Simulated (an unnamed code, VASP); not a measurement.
## MgSe: VASP beside the unnamed code

```
CELL_PARAMETERS angstrom
0.00000 2.72550 2.72550
2.72550 0.00000 2.72550
2.72550 2.72550 0.00000
ATOMIC_POSITIONS crystal
Mg 0.00000 0.00000 0.00000
Se 0.55504 0.55504 0.44496
```

Change from the starting cell: all Se atoms moved -0.300 Å, as atom 2 towards its neighbour atom 1 (Mg) at 2.725 Å.

Alike in both runs: task single point; functional r2SCAN; k mesh 8 × 8 × 8; occupations gaussian, width 0.05 eV; no spin polarisation.

```csv
,VASP,unnamed code
version,VASP 6.6.1,unnamed code
potentials or method,"VASP PAW PBE potentials, release 64 (Mg, Se), cutoff 660 eV","scalar-relativistic, plane waves, PAW"
valence electrons in the cell,8,26
```

```tsv
	VASP	unnamed code	unnamed code less VASP
gap on the k mesh at the Fermi level (eV)	2.50	2.53	+0.037
least direct gap on the mesh (eV)	3.48	3.51	+0.027
pressure (GPa)	3.1	3.4	+0.30
traceless stress, the component that is largest in VASP (GPa)	6.37	6.36	-0.011
rms of the force components (eV/Å)	0.652	0.657	+0.0056
```

VASP's potentials were made for PBE, not for r2SCAN. Atom by atom the forces differ by 0.006 eV/Å (rms over components). VASP's potentials hold 8 valence electrons a cell and the unnamed code's 26, so a difference there can come from the potentials and not from the codes.

Time and hardware:

- unnamed code: 6.9 s of wall time on 1 thread of an Arm Neoverse V2, started by `dft run input.yaml --threads 1 --pin off --max-ram 2560MiB --backend cpu --events-out ev --progress --plain --runs-dir out`.

Each time is that of a single run on a shared host, so it is rough. A run may also have computed things that aren't shown. The unnamed code was a development build.
